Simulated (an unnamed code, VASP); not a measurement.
**K2Sr in VASP and in the unnamed code**

```
K Sr
1.0
    10.86097    0.00000    0.00000
     0.00000   10.86097    0.00000
     0.00000    0.00000    4.53171
K Sr
4 2
Cartesian
  2.8695 2.8695 0.0000
  2.5610 8.3000 2.2659
  7.9915 7.9915 0.0000
  8.3000 2.5610 2.2659
  0.0000 0.0000 0.0000
  5.4305 5.4305 2.2659
```

Alike in both runs: functional PBE; k mesh 4 × 4 × 4; occupations gaussian, width 0.1 eV; no spin polarisation.

The unnamed code relaxed the structure, and its values are those at the end. VASP's run is a single point on that final structure, the one shown.

|  | VASP | unnamed code |
| --- | --- | --- |
| version | VASP 6.6.1 | unnamed code |
| potentials or method | VASP PAW PBE potentials, release 64 (K_sv, Sr_sv) | scalar-relativistic, plane waves, PAW |
| plane-wave cutoff (eV) | 520 | 420 |
| valence electrons in the cell | 56 | 56 |

```tsv
	VASP	unnamed code	unnamed code less VASP
gap on the k mesh at the Fermi level (eV)	none	none	-
pressure (GPa)	0.2	0.2	+0.01
rms of the force components (eV/Å)	0.006	0.006	-0.0001
```

A gap of «none» marks a metal or a gap that the smearing closes. With one functional, cell and mesh, what is left measures potentials, basis and numerics.

Time and hardware:

|  | VASP | unnamed code |
| --- | --- | --- |
| wall time | not given | 152 s |
| run on | 1 core | 1 thread |
| processor | Intel Xeon Platinum 8259CL (Skylake/Cascade Lake) | Arm Neoverse V2 |
| launch command | `mpirun -np 1 vasp_std > vasp.out` | `dft run input.yaml --threads 1 --pin off --max-ram 2560MiB --backend cpu --events-out ev --progress --plain --runs-dir out` |

Each time is that of a single run on a host shared with other jobs, which can slow it. The unnamed code's time covers its whole relaxation, of 17 steps. The unnamed code was a development build.
